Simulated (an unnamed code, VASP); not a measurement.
**YN in VASP and in the unnamed code**

```xyz
2
Lattice="0.0000 2.4529 2.4529 2.4529 0.0000 2.4529 2.4529 2.4529 0.0000" Properties=species:S:1:pos:R:3 pbc="T T T"
Y     0.0000    0.0000    0.0000
N     2.4529    2.4529    2.4529
```

Alike in both runs: functional PBE; k mesh 12 × 12 × 12; occupations gaussian, width 0.05 eV; no spin polarisation.

The unnamed code relaxed the structure, and its values are those at the end. VASP's run is a single point on that final structure, the one shown.

|  | VASP | unnamed code |
| --- | --- | --- |
| version | VASP 6.6.1 | unnamed code |
| potentials or method | VASP PAW PBE potentials, release 64 (Y_sv, N) | scalar-relativistic, plane waves, PAW |
| plane-wave cutoff (eV) | 600 | 420 |
| valence electrons in the cell | 16 | 16 |

|  | VASP | unnamed code | unnamed code less VASP |
| --- | --- | --- | --- |
| gap on the k mesh at the Fermi level (eV) | 0.21 | 0.21 | +0.003 |
| least direct gap on the mesh (eV) | 0.60 | 0.61 | +0.004 |
| pressure (GPa) | -0.2 | 0.0 | +0.24 |

The functional is the same, so the differences come from potentials, cutoffs and numerics.

Time and hardware:

- unnamed code: 1.3 s of wall time on 8 threads of an Arm Neoverse V1, started by `dft run input.yaml --threads 8 --pin off --max-ram 14336MiB --backend cpu --events-out ev --progress --plain --runs-dir out`.

Each time is that of a single run on a shared host, so it is rough. The unnamed code's time covers its whole relaxation, of 4 steps. The unnamed code was a development build.
